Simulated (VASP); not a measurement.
# Al3C (Fm-3m) in VASP: single point with PBE

Aim: the single point of Al3C with PBE.

Everything below comes from runs of VASP 6.6.1. Logs are shortened: lines on timing, memory, paths and dates and some standing lists are left out, and cuts for length are marked.

## 1. The cell of the first run

Symmetry: Fm-3m, No. 225, cubic system. The conventional cell has a = 6.120 Å, b = 6.120 Å, c = 6.120 Å, α = 90.00°, β = 90.00°, γ = 90.00°. Al (site symmetry m-3m) has 8 Al at 2.65 Å and 6 C at 3.06 Å within 3.5 Å. Al (site symmetry -43m) has 10 Al at 2.65 to 3.06 Å and 4 C at 2.65 Å within 3.5 Å. C (site symmetry m-3m) has 14 Al at 2.65 to 3.06 Å within 3.5 Å.

## 2. Single point, PBE

INCAR reads:

```
SYSTEM = Al3C
PREC = Accurate ; ENCUT = 600
EDIFF = 1E-6 ; ISMEAR = 0
SIGMA = 0.1 ; LREAL = .False.
LASPH = .True. ; NELM = 120
ALGO = Normal ; ISIF = 2
LWAVE = .False. ; LCHARG = .False.
GGA = PE ; NBANDS = 14
GGA_COMPAT = .False.
```

KPOINTS reads:

```
regular mesh
0
Gamma
  14 14 14
  0 0 0
```

POSCAR reads:

```
Al3C
1.0
    0.0000000000      3.0601101830      3.0601101830
    3.0601101830      0.0000000000      3.0601101830
    3.0601101830      3.0601101830      0.0000000000
Al C
3 1
Direct
    0.5000000000      0.5000000000      0.5000000000
    0.2500000000      0.2500000000      0.2500000000
    0.7500000000      0.7500000000      0.7500000000
    0.0000000000      0.0000000000      0.0000000000
```

Potentials or basis: VASP PAW PBE potentials, release 64 (Al, C).

The run is started by

```
cat potpaw_PBE.64/Al/POTCAR potpaw_PBE.64/C/POTCAR > POTCAR
mpirun -np 1 vasp_std > vasp.out
```

OUTCAR:

```text
SYSTEM = Al3C
   PREC = Accurate
   ENCUT = 600
   EDIFF = 1E-6
   ISMEAR = 0
   LREAL = .False.
   LASPH = .True.
   NELM = 120
   ISIF = 2
   GGA = PE

 ion  position               nearest neighbor table
   1  0.500  0.500  0.500-   2 2.65   2 2.65   2 2.65   3 2.65   3 2.65   3 2.65   2 2.65   3 2.65

   2  0.250  0.250  0.250-   4 2.65   4 2.65   1 2.65   4 2.65   1 2.65   1 2.65   4 2.65   1 2.65
                             3 3.06   3 3.06   3 3.06   3 3.06   3 3.06   3 3.06
   3  0.750  0.750  0.750-   1 2.65   1 2.65   1 2.65   4 2.65   4 2.65   4 2.65   1 2.65   4 2.65
                             2 3.06   2 3.06   2 3.06   2 3.06   2 3.06   2 3.06
   4  0.000  0.000  0.000-   3 2.65   3 2.65   2 2.65   3 2.65   2 2.65   2 2.65   3 2.65   2 2.65

  LATTYP: Found a face centered cubic cell.
 ALAT       =     6.1202203660

  Lattice vectors:

 A1 = (   0.0000000000,   3.0601101830,   3.0601101830)
 A2 = (   3.0601101830,   0.0000000000,   3.0601101830)
 A3 = (   3.0601101830,   3.0601101830,   0.0000000000)

Analysis of symmetry for initial positions (statically):
=====================================================================
 Subroutine PRICEL returns:
 Original cell was already a primitive cell.

 Routine SETGRP: Setting up the symmetry group for a
 face centered cubic supercell.

 Subroutine GETGRP returns: Found 48 space group operations
 (whereof 48 operations were pure point group operations)
 out of a pool of 48 trial point group operations.

The static configuration has the point symmetry O_h .

Analysis of symmetry for dynamics (positions and initial velocities):
=====================================================================
 Subroutine PRICEL returns:
 Original cell was already a primitive cell.

 Routine SETGRP: Setting up the symmetry group for a
 face centered cubic supercell.

 Subroutine GETGRP returns: Found 48 space group operations
 (whereof 48 operations were pure point group operations)
 out of a pool of 48 trial point group operations.

The dynamic configuration has the point symmetry O_h .

 Subroutine INISYM returns: Found 48 space group operations
 (whereof 48 operations are pure point group operations),
 and found     1 'primitive' translations

----------------------------------------------------------------------------------------

                                     Primitive cell

  volume of cell :      57.3114

  direct lattice vectors                    reciprocal lattice vectors
     0.000000000  3.060110183  3.060110183    -0.163392809  0.163392809  0.163392809
     3.060110183  0.000000000  3.060110183     0.163392809 -0.163392809  0.163392809
     3.060110183  3.060110183  0.000000000     0.163392809  0.163392809 -0.163392809

  length of vectors
     4.327649323  4.327649323  4.327649323     0.283004648  0.283004648  0.283004648

  position of ions in fractional coordinates (direct lattice)
     0.500000000  0.500000000  0.500000000
     0.250000000  0.250000000  0.250000000
     0.750000000  0.750000000  0.750000000
     0.000000000  0.000000000  0.000000000

  ion indices of the primitive-cell ions
   primitive index   ion index
                 1           1
                 2           2
                 3           3
                 4           4

----------------------------------------------------------------------------------------

 KPOINTS: regular mesh

Automatic generation of k-mesh.
 Grid dimensions read from file:
 generate k-points for:   14   14   14

 Generating k-lattice:

  Cartesian coordinates                     Fractional coordinates (reciprocal lattice)
    -0.011670915  0.011670915  0.011670915     0.071428571  0.000000000  0.000000000
     0.011670915 -0.011670915  0.011670915     0.000000000  0.071428571  0.000000000
     0.011670915  0.011670915 -0.011670915     0.000000000  0.000000000  0.071428571

  Length of vectors
     0.020214618  0.020214618  0.020214618

  Shift w.r.t. Gamma in fractional coordinates (k-lattice)
     0.000000000  0.000000000  0.000000000

 Subroutine IBZKPT returns following result:
 ===========================================

 Found    104 irreducible k-points:

 Following reciprocal coordinates:
            Coordinates               Weight
  0.000000  0.000000  0.000000      1.000000
  0.071429  0.000000  0.000000      8.000000
  0.142857  0.000000  0.000000      8.000000
  0.214286  0.000000  0.000000      8.000000
  0.285714  0.000000  0.000000      8.000000
  0.357143  0.000000  0.000000      8.000000
[... 16 lines left out ...]
  0.214286  0.142857  0.000000     24.000000
  0.285714  0.142857  0.000000     24.000000
 [... further k-points ...]
   k-points           NKPTS =    104   k-points in BZ     NKDIM =    104   number of bands    NBANDS=     14
   number of dos      NEDOS =    301   number of ions     NIONS =      4
   total plane-waves  NPLWV =  46656
   dimension x,y,z NGX =    36 NGY =   36 NGZ =   36
   dimension x,y,z NGXF=    72 NGYF=   72 NGZF=   72
   ions per type =               3   1
   NGX,Y,Z   is equivalent  to a cutoff of  13.83, 13.83, 13.83 a.u.
   NGXF,Y,Z  is equivalent  to a cutoff of  27.66, 27.66, 27.66 a.u.
 SYSTEM =  Al3C
   PREC   = accura    normal or accurate (medium, high low for compatibility)
   ISTART =      0    job   : 0-new  1-cont  2-samecut
   ICHARG =      2    charge: 1-file 2-atom 10-const
   ISPIN  =      1    spin polarized calculation?
   LNONCOLLINEAR =      F non collinear calculations
   LSORBIT =      F    spin-orbit coupling
   LASPH  =      T    aspherical Exc in radial PAW
   ENCUT  =  600.0 eV  44.10 Ry    6.64 a.u.   8.64  8.64  8.64*2*pi/ulx,y,z
   NELM   =    120;   NELMIN=  2; NELMDL= -5     # of ELM steps
   EDIFF  = 0.1E-05   stopping-criterion for ELM
   LREAL  =      F    real-space projection
   EDIFFG = 0.1E-04   stopping-criterion for IOM
   NSW    =      0    number of steps for IOM
   IBRION =     -1    ionic relax: 0-MD 1-quasi-New 2-CG
   NFREE  =      0    steps in history (QN), initial steepest desc. (CG)
   ISIF   =      2    stress and relaxation
   ISYM   =      2    0-nonsym 1-usesym 2-fastsym
   POTIM  = 0.5000    time-step for ionic-motion
   TEBEG  =    0.0;   TEEND  =   0.0 temperature during run
   PSTRESS=    0.0 pullay stress
   NELECT =      13.0000    total number of electrons
   NUPDOWN=      -1.0000    fix difference up-down
   EMIN   =  10.00;   EMAX   =-10.00  energy-range for DOS
   EFERMI =   0.00;   METHOD = LEGACY
   ISMEAR =     0;   SIGMA  =   0.10  broadening in eV -4-tet -1-fermi 0-gaus
   EFERMI_NEDOS =   21; number of points for ismear=-14 and -15
   IALGO  =     38    algorithm
   IMIX   =      4    mixing-type and parameters
     AMIX     =   0.40;   BMIX     =  1.00
     AMIX_MAG =   1.60;   BMIX_MAG =  1.00
  volume/ion in A,a.u.               =      14.33        96.69
  Fermi-wavevector in a.u.,A,eV,Ry     =   0.998410  1.886721 13.562592  0.996822
  Thomas-Fermi vector in A             =   2.130631
   LORBIT       =      0    0 simple, 1 ext, 2 COOP (PROOUT), +10 PAW based schemes
   GGA     = PE    functional components
   LHFCALC =     F    Hartree Fock is set to
   AEXX    =    0.0000 exact exchange contribution
   IVDW    =     0    specifies the selected vdW correction
   LEPSILON=     F    determine dielectric tensor
   LRPA    =     F    only Hartree local field effects (RPA)
 non-spin polarized calculation
 Gauss-broadening in eV      SIGMA  =   0.10
  energy-cutoff  :      600.00
  volume of cell :       57.31
 maximum number of plane-waves:      1932
   NGX = 17   NGY = 17   NGZ = 17

 number of electron      13.0000000 magnetization

 Free energy of the ion-electron system (eV)
  ---------------------------------------------------
  ext. energy  EPLUGINS =         0.00000000
  ---------------------------------------------------
  free energy    TOTEN  =       -15.91953474 eV

  energy without entropy =      -15.90927423  energy(sigma->0) =      -15.91440448

 E-fermi :   7.6595     XC(G=0): -10.4825

 val. band max:        7.6436358434   @ k =   0.2857   0.0714   0.0000
 cond. band min:       7.6708103484   @ k =  -0.3571   0.2143   0.0000
 fundamental gap:      0.0271745050
 Fermi energy:         7.6594818439

 k-point     1 :       0.0000    0.0000    0.0000
  band No.  band energies     occupation
      1      -4.9304      2.00000
      2       2.4986      2.00000
      3       5.3404      2.00000
      4       5.3404      2.00000
      5       5.3404      2.00000
      6       7.4793      1.98915
      7       7.4793      1.98915
      8       7.4793      1.98915
      9       9.1876      0.00000
     10       9.1876      0.00000
     11       9.1876      0.00000
     12       9.4435      0.00000
     13      11.9014      0.00000
     14      11.9014      0.00000

 k-point     2 :       0.0714    0.0000    0.0000
  band No.  band energies     occupation
      1      -4.8795      2.00000
      2       2.3435      2.00000
      3       5.1876      2.00000
      4       5.2766      2.00000
      5       5.2766      2.00000
      6       7.4385      1.99822
      7       7.5938      1.64722
      8       7.5938      1.64722
      9       8.9827      0.00000
     10       8.9827      0.00000
     11       9.0555      0.00000
     12       9.9154      0.00000
     13      12.2397      0.00000
     14      12.2397      0.00000
[... 343 lines left out ...]
      1      -4.4803      2.00000
      2       1.5311      2.00000
      3       4.1050      2.00000
      4       4.2552      2.00000
      5       5.8924      2.00000
      6       6.3374      2.00000
      7       6.7976      2.00000
      8       8.4433      0.00000
      9       8.6219      0.00000
     10      10.0825      0.00000
     11      10.2605      0.00000
     12      11.9879      0.00000
     13      12.7106      0.00000
     14      13.4678      0.00000

 k-point    24 :       0.2857    0.1429    0.0000
  band No.  band energies     occupation
      1      -4.2094      2.00000
      2       0.9954      2.00000
      3       3.6115      2.00000
      4       4.0840      2.00000
      5       5.4332      2.00000
      6       6.6781      2.00000
      7       6.7932      2.00000
      8       8.2835      0.00000
      9       8.9146      0.00000
     10      10.1229      0.00000
     11      10.6705      0.00000
     12      13.1069      0.00000
     13      13.6055      0.00000
     14      14.2201      0.00000

 [... further k-points ...]

------------------------ aborting loop because EDIFF is reached ----------------------------------------

  FORCE on cell =-STRESS in cart. coord.  units (eV):
  Direction    XX          YY          ZZ          XY          YZ          ZX
  --------------------------------------------------------------------------------------
  -------------------------------------------------------------------------------------
  Total       -0.0180819     -0.0180819     -0.0180819      0.0000000      0.0000000     -0.0000000
  in kB       -0.5054918     -0.5054918     -0.5054918      0.0000000      0.0000000     -0.0000000
  external PRESSURE =      -0.5054918 kB  Pullay stress =       0.0000000 kB

 VOLUME and BASIS-vectors are now :
 -----------------------------------------------------------------------------
  energy-cutoff  :      600.00
  volume of cell :       57.31
      direct lattice vectors                 reciprocal lattice vectors
     0.000000000  3.060110183  3.060110183    -0.163392809  0.163392809  0.163392809
     3.060110183  0.000000000  3.060110183     0.163392809 -0.163392809  0.163392809
     3.060110183  3.060110183  0.000000000     0.163392809  0.163392809 -0.163392809

 POSITION                                       TOTAL-FORCE (eV/Angst)
 -----------------------------------------------------------------------------------
      3.06011      3.06011      3.06011        -0.000000      0.000000     -0.000000
      1.53006      1.53006      1.53006        -0.000000     -0.000000      0.000000
      4.59017      4.59017      4.59017         0.000000      0.000000     -0.000000
      0.00000      0.00000      0.00000        -0.000000      0.000000     -0.000000
 -----------------------------------------------------------------------------------
    total drift:                               -0.000000      0.000000      0.000000

  FREE ENERGIE OF THE ION-ELECTRON SYSTEM (eV)
  ---------------------------------------------------
  free  energy   TOTEN  =       -15.9195347379 eV

  energy  without entropy=      -15.9092742261  energy(sigma->0) =      -15.91440448
```

It took 32 s on 1 thread of Intel Xeon 6975P-C (Granite Rapids), shared host; peak memory 0.25 GiB.

What came out:

```
Free energy            : -15.9195 eV
Pressure               : -0.1 GPa
Band gap on the k mesh : zero (an odd number of electrons rules out a gap without spin polarisation)
```
